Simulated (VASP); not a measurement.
# Te (P3_121) in VASP: single point with LDA

Aim: the single point of Te with LDA.

Everything below comes from runs of VASP 6.6.1. Logs are shortened: lines on timing, memory, paths and dates and some standing lists are left out, and cuts for length are marked.

## Step 1: The cell of the first run

It takes space group P3_121 (No. 152, trigonal). Conventional cell: a = 4.320 Å, b = 4.320 Å, c = 5.944 Å, α = 90.00°, β = 90.00°, γ = 120.00°. Te (site symmetry 2) has 6 Te at 2.91 to 3.34 Å within 3.8 Å.

## Step 2: Single point, LDA

File INCAR:

```
  PREC = Accurate
  ENCUT = 500
  EDIFF = 1E-6
  ISMEAR = -1
  SIGMA = 0.05
  LREAL = False
  LASPH = True
  NELM = 120
  ALGO = Normal
  ISIF = 2
  LWAVE = False
  LCHARG = True
  GGA = CA
  LELF = True
  LVHAR = True
  NBANDS = 16
  GGA_COMPAT = False
```

File KPOINTS:

```
regular mesh
0
Gamma
  8 8 5
```

File POSCAR:

```
Te
1.0
    4.3195080000      0.0000000000      0.0000000000
   -2.1597540000      3.7408040000      0.0000000000
    0.0000000000      0.0000000000      5.9442510000
Te
3
Direct
    0.2848580000      0.0000000000      0.3333330000
    0.0000000000      0.2848580000      0.6666670000
    0.7151420000      0.7151420000      0.0000000000
```

Potentials or basis: VASP PAW LDA potentials, release 64 (Te).

On the command line:

```
> cat potpaw_LDA.64/Te/POTCAR > POTCAR
> mpirun -np 1 vasp_std > vasp.out
```

OUTCAR:

```text
PREC = Accurate
   ENCUT = 500
   EDIFF = 1E-6
   ISMEAR = -1
   LREAL = False
   LASPH = True
   NELM = 120
   ISIF = 2
   GGA = CA

 ion  position               nearest neighbor table
   1  0.285  0.000  0.333-   3 2.91   2 2.91   3 3.34   3 3.34   2 3.34   2 3.34
   2  0.000  0.285  0.667-   3 2.91   1 2.91   3 3.34   3 3.34   1 3.34   1 3.34
   3  0.715  0.715  0.000-   1 2.91   2 2.91   1 3.34   2 3.34   2 3.34   1 3.34

  LATTYP: Found a hexagonal cell.
 ALAT       =     4.3195080000
 C/A-ratio  =     1.3761407549

  Lattice vectors:

 A1 = (   4.3195080000,   0.0000000000,   0.0000000000)
 A2 = (  -2.1597540000,   3.7408040000,   0.0000000000)
 A3 = (   0.0000000000,   0.0000000000,   5.9442510000)

Analysis of symmetry for initial positions (statically):
=====================================================================
 Subroutine PRICEL returns:
 Original cell was already a primitive cell.

 Routine SETGRP: Setting up the symmetry group for a
 hexagonal supercell.

 Subroutine GETGRP returns: Found  6 space group operations
 (whereof  2 operations were pure point group operations)
 out of a pool of 24 trial point group operations.

The static configuration has the point symmetry C_2 .
 The point group associated with its full space group is D_3 .

Analysis of symmetry for dynamics (positions and initial velocities):
=====================================================================
 Subroutine PRICEL returns:
 Original cell was already a primitive cell.

 Routine SETGRP: Setting up the symmetry group for a
 hexagonal supercell.

 Subroutine GETGRP returns: Found  6 space group operations
 (whereof  2 operations were pure point group operations)
 out of a pool of 24 trial point group operations.

The dynamic configuration has the point symmetry C_2 .
 The point group associated with its full space group is D_3 .

 Subroutine INISYM returns: Found  6 space group operations
 (whereof  2 operations are pure point group operations),
 and found     1 'primitive' translations

----------------------------------------------------------------------------------------

                                     Primitive cell

  volume of cell :      96.0498

  direct lattice vectors                    reciprocal lattice vectors
     4.319508000  0.000000000  0.000000000     0.231507848  0.133661106  0.000000000
    -2.159754000  3.740804000  0.000000000     0.000000000  0.267322212  0.000000000
     0.000000000  0.000000000  5.944251000     0.000000000  0.000000000  0.168229774

[... 87 lines left out ...]
   EDIFFG = 0.1E-04   stopping-criterion for IOM
   NSW    =      0    number of steps for IOM
   IBRION =     -1    ionic relax: 0-MD 1-quasi-New 2-CG
   NFREE  =      0    steps in history (QN), initial steepest desc. (CG)
   ISIF   =      2    stress and relaxation
   ISYM   =      2    0-nonsym 1-usesym 2-fastsym
   POTIM  = 0.5000    time-step for ionic-motion
   TEBEG  =    0.0;   TEEND  =   0.0 temperature during run
   PSTRESS=    0.0 pullay stress
   NELECT =      18.0000    total number of electrons
   NUPDOWN=      -1.0000    fix difference up-down
   EMIN   =  10.00;   EMAX   =-10.00  energy-range for DOS
   EFERMI =   0.00;   METHOD = LEGACY
   ISMEAR =    -1;   SIGMA  =   0.05  broadening in eV -4-tet -1-fermi 0-gaus
   EFERMI_NEDOS =   21; number of points for ismear=-14 and -15
   IALGO  =     38    algorithm
   IMIX   =      4    mixing-type and parameters
     AMIX     =   0.40;   BMIX     =  1.00
     AMIX_MAG =   1.60;   BMIX_MAG =  1.00
  volume/ion in A,a.u.               =      32.02       216.06
  Fermi-wavevector in a.u.,A,eV,Ry     =   0.936843  1.770377 11.941494  0.877675
  Thomas-Fermi vector in A             =   2.063894
   LORBIT       =      0    0 simple, 1 ext, 2 COOP (PROOUT), +10 PAW based schemes
   GGA     = CA    functional components
   LHFCALC =     F    Hartree Fock is set to
   AEXX    =    0.0000 exact exchange contribution
   IVDW    =     0    specifies the selected vdW correction
   LEPSILON=     F    determine dielectric tensor
   LRPA    =     F    only Hartree local field effects (RPA)
 non-spin polarized calculation
  energy-cutoff  :      500.00
  volume of cell :       96.05
 maximum number of plane-waves:      2460
 NGX is ok and might be reduce to    32

 number of electron      17.9999998 magnetization

 Free energy of the ion-electron system (eV)
  ---------------------------------------------------
  ext. energy  EPLUGINS =         0.00000000
  ---------------------------------------------------
  free energy    TOTEN  =       -11.40758940 eV

  energy without entropy =      -11.40724435  energy(sigma->0) =      -11.40741688

 E-fermi :   6.6104     XC(G=0):  -9.5722

 val. band max:        6.3535098977   @ k =   0.3750   0.2500   0.4000
 cond. band min:       6.8120137949   @ k =   0.0000   0.0000   0.4000
 fundamental gap:      0.4585038972
 Fermi energy:         6.6103857149

 k-point     1 :       0.0000    0.0000    0.0000
  band No.  band energies     occupation
      1      -7.3608      2.00000
      2      -3.9778      2.00000
      3      -3.9778      2.00000
      4       3.6177      2.00000
      5       3.9619      2.00000
      6       3.9619      2.00000
[... 433 lines left out ...]
      3      -3.8628      2.00000
      4       1.1692      2.00000
      5       2.0145      2.00000
      6       2.7294      2.00000
[... 8 lines left out ...]
     15      14.0922      0.00000
     16      14.4597      0.00000

 [... further k-points ...]

------------------------ aborting loop because EDIFF is reached ----------------------------------------

  FORCE on cell =-STRESS in cart. coord.  units (eV):
  Direction    XX          YY          ZZ          XY          YZ          ZX
  --------------------------------------------------------------------------------------
  -------------------------------------------------------------------------------------
  Total       -0.5262546     -0.5262547     -0.5900561     -0.0000000      0.0000000      0.0000000
  in kB       -8.7782943     -8.7782959     -9.8425480     -0.0000000      0.0000000      0.0000000
  external PRESSURE =      -9.1330460 kB  Pullay stress =       0.0000000 kB

 VOLUME and BASIS-vectors are now :
 -----------------------------------------------------------------------------
  energy-cutoff  :      500.00
  volume of cell :       96.05
      direct lattice vectors                 reciprocal lattice vectors
     4.319508000  0.000000000  0.000000000     0.231507848  0.133661106  0.000000000
    -2.159754000  3.740804000  0.000000000     0.000000000  0.267322212  0.000000000
     0.000000000  0.000000000  5.944251000     0.000000000  0.000000000  0.168229774

 POSITION                                       TOTAL-FORCE (eV/Angst)
 -----------------------------------------------------------------------------------
      1.23045      0.00000      1.98142        -0.026653     -0.000000      0.000000
     -0.61522      1.06560      3.96284         0.013326     -0.023082      0.000000
      1.54453      2.67521      0.00000         0.013326      0.023082      0.000000
 -----------------------------------------------------------------------------------
    total drift:                                0.000256     -0.000374      0.000016

  FREE ENERGIE OF THE ION-ELECTRON SYSTEM (eV)
  ---------------------------------------------------
  free  energy   TOTEN  =       -11.4075894048 eV

  energy  without entropy=      -11.4072443518  energy(sigma->0) =      -11.40741688
```

OSZICAR:

```text
N       E                     dE             d eps       ncg     rms          rms(c)
DAV:   1     0.710109859818E+02    0.71011E+02   -0.64271E+03  1280   0.880E+02
DAV:   2    -0.679081087127E+01   -0.77802E+02   -0.73635E+02  1720   0.134E+02
DAV:   3    -0.113618150620E+02   -0.45710E+01   -0.45494E+01  1576   0.369E+01
DAV:   4    -0.114422724718E+02   -0.80457E-01   -0.80441E-01  1952   0.570E+00
DAV:   5    -0.114434369080E+02   -0.11644E-02   -0.11644E-02  1664   0.594E-01    0.130E+01
DAV:   6    -0.114177359556E+02    0.25701E-01   -0.13161E-02  1728   0.637E-01    0.810E+00
DAV:   7    -0.114080853881E+02    0.96506E-02   -0.27681E-02  1528   0.884E-01    0.274E-01
DAV:   8    -0.114075832828E+02    0.50211E-03   -0.43441E-03  1520   0.365E-01    0.138E-01
DAV:   9    -0.114075950253E+02   -0.11743E-04   -0.13239E-04  1872   0.757E-02    0.681E-02
DAV:  10    -0.114075897242E+02    0.53011E-05   -0.13791E-05  1672   0.216E-02    0.715E-03
DAV:  11    -0.114075894048E+02    0.31944E-06   -0.13814E-06  1192   0.737E-03
   1 F= -.11407589E+02 E0= -.11407417E+02  d E =-.345053E-03
```

Wall time 18 s (1 thread of Intel Xeon 8481C, shared host); peak memory 0.2 GiB.

Results:

- Free energy: -11.4076 eV
- Pressure: -0.9 GPa
- Largest force: 0.027 eV/Å
- Band gap on the k mesh: 0.46 eV (least direct gap 0.59 eV)

Forces in eV/Å, atoms in the order of the input:
```
Te  -0.027  0.000  0.000
Te   0.013 -0.023  0.000
Te   0.013  0.023  0.000
```

Stress tensor (GPa, compression positive):
```
-0.88  0.00  0.00
 0.00 -0.88  0.00
 0.00  0.00 -0.98
```

Caveat: spin-orbit coupling is left out, which moves the levels of the heavy elements. A k mesh can miss the band edges.
